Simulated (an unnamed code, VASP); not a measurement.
ZnSe in VASP and in the unnamed code

File INCAR:

```
SYSTEM = ZnSe
PREC = Accurate
ENCUT = 400
EDIFF = 1E-6
ISMEAR = 0
SIGMA = 0.05
LREAL = .FALSE.
LASPH = .TRUE.
NELM = 120
ALGO = Normal
ISIF = 2
LWAVE = .FALSE.
LCHARG = .FALSE.
LDIPOL = .TRUE.
IDIPOL = 3
DIPOL = 0.5 0.5 0.371
GGA = PE
IVDW = 12
NBANDS = 26
GGA_COMPAT = .FALSE.
NELMDL = -8
```

Contents of KPOINTS:

```
Automatic mesh
0
G
  9 9 1
  0 0 0
```

Contents of POSCAR:

```
ZnSe
1.0
    4.0653987105      0.0000000000      0.0000000000
   -2.0326993553      3.5207385598      0.0000000000
    0.0000000000      0.0000000000     18.0124956059
Zn Se
2 2
Direct
    0.3333333333      0.6666666667      0.2640526836
    1.0000000000      0.0000000000      0.4931296473
    0.6666666667      0.3333333333      0.2498265703
    0.6666666667      0.3333333333      0.4789035341
```

Input for the unnamed code:

```yaml
crystal:
  lattice:
    - [4.0653987105, 0.0, 0.0]
    - [-2.0326993553, 3.5207385598, 0.0]
    - [0.0, 0.0, 18.0124956059]
  atoms:
    - { symbol: Zn, position: [0.3333333333, 0.6666666667, 0.2640526836] }
    - { symbol: Se, position: [0.6666666667, 0.3333333333, 0.2498265703] }
    - { symbol: Zn, position: [1.0, 0.0, 0.4931296473] }
    - { symbol: Se, position: [0.6666666667, 0.3333333333, 0.4789035341] }
basis:
  ecutwfc: 420
kpoints:
  mp_grid: { grid: [9, 9, 1] }
hamiltonian:
  xc: pbe
  pseudopotentials: { kind: paw, paw: { folder: soft_1 } }
  dispersion: d3bj
scf:
  occupations: { method: gaussian, width: 0.05 }
output:
  forces: true
  eigenvalues: true
efield:
  axis: 3
  dipole_correction: true
  ramp_width: 0.04
```

Alike in both runs: task single point; functional PBE; dispersion D3(BJ); k mesh 9 × 9 × 1; occupations gaussian, width 0.05 eV; no spin polarisation.

|  | VASP | unnamed code |
| --- | --- | --- |
| version | VASP 6.6.1 | unnamed code |
| potentials or method | VASP PAW PBE potentials, release 64 (Zn, Se), cutoff 400 eV | scalar-relativistic, plane waves, PAW |
| valence electrons in the cell | 36 | 56 |

The unnamed code gave:

| Property | Result |
| --- | --- |
| gap on the k mesh at the Fermi level (eV) | 1.22 |
| least direct gap on the mesh (eV) | 1.33 |
| rms of the force components (eV/Å) | 0.018 |

Question: Which values does VASP return?

Answer: gap on the k mesh at the Fermi level (eV): 1.22; least direct gap on the mesh (eV): 1.33; rms of the force components (eV/Å): 0.020.

VASP's potentials hold 36 valence electrons a cell and the unnamed code's 56, so a difference there can come from the potentials and not from the codes.

Cost of the runs:

|  | VASP | unnamed code |
| --- | --- | --- |
| wall time | not given | 12 s |
| run on | 1 core | 1 thread |
| processor | Intel Xeon Platinum 8559C (Emerald Rapids) | Arm Neoverse V2 |
| launch command | `mpirun -np 1 vasp_std > vasp.out` | `dft run input.yaml --threads 1 --pin off --max-ram 3072MiB --backend cpu --events-out ev --progress --plain --runs-dir out` |

Each run was timed once on a shared host, so it is rough. A run may also have computed things that aren't shown. The unnamed code was a development build. These times show the scale of the cost.
